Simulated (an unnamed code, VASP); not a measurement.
## Os: VASP beside the unnamed code

```
Os
1.0
    -1.52466    1.52466    1.52466
     1.52466   -1.52466    1.52466
     1.52466    1.52466   -1.52466
Os
1
Direct
  0.00000 0.00000 0.00000
```

Alike in both runs: functional LDA; k mesh 16 × 16 × 16; occupations fermi-dirac, width 0.15 eV; no spin polarisation.

The unnamed code relaxed the structure, and its values are those at the end. VASP's run is a single point on that final structure, the one shown.

|  | VASP | unnamed code |
| --- | --- | --- |
| version | VASP 6.6.1 | unnamed code |
| potentials or method | VASP PAW LDA potentials, release 64 (Os) | scalar-relativistic, plane waves, PAW |
| plane-wave cutoff (eV) | 600 | 420 |
| valence electrons in the cell | 8 | 16 |

|  | VASP | unnamed code | unnamed code less VASP |
| --- | --- | --- | --- |
| gap on the k mesh at the Fermi level (eV) | none | none | - |
| pressure (GPa) | 1.3 | 0.0 | -1.28 |

The unnamed code warns that its potentials were made for another functional, while VASP's fit it. LDA's correlation is that of Perdew and Zunger in VASP and of Perdew and Wang (1992) in the unnamed code. A gap of «none» marks a metal or a gap that the smearing closes. VASP's potentials hold 8 valence electrons a cell and the unnamed code's 16, so a difference there can come from the potentials and not from the codes.

Spin-orbit coupling is off throughout.

Run times:

|  | VASP | unnamed code |
| --- | --- | --- |
| wall time | not given | 16 s |
| run on | 1 core | 2 threads |
| processor | Intel Xeon 8259CL | Intel Xeon at 2.6 GHz (Ice Lake) |
| launch command | `mpirun -np 1 vasp_std > vasp.out` | `dft run input.yaml --threads 2 --pin off --max-ram 6144MiB --backend cpu --events-out ev --progress --plain --runs-dir out` |

Each time is that of a single run on a host shared with other jobs, which can slow it. The unnamed code's time covers its whole relaxation, of 4 steps. The unnamed code was a development build. These times show the scale of the cost.
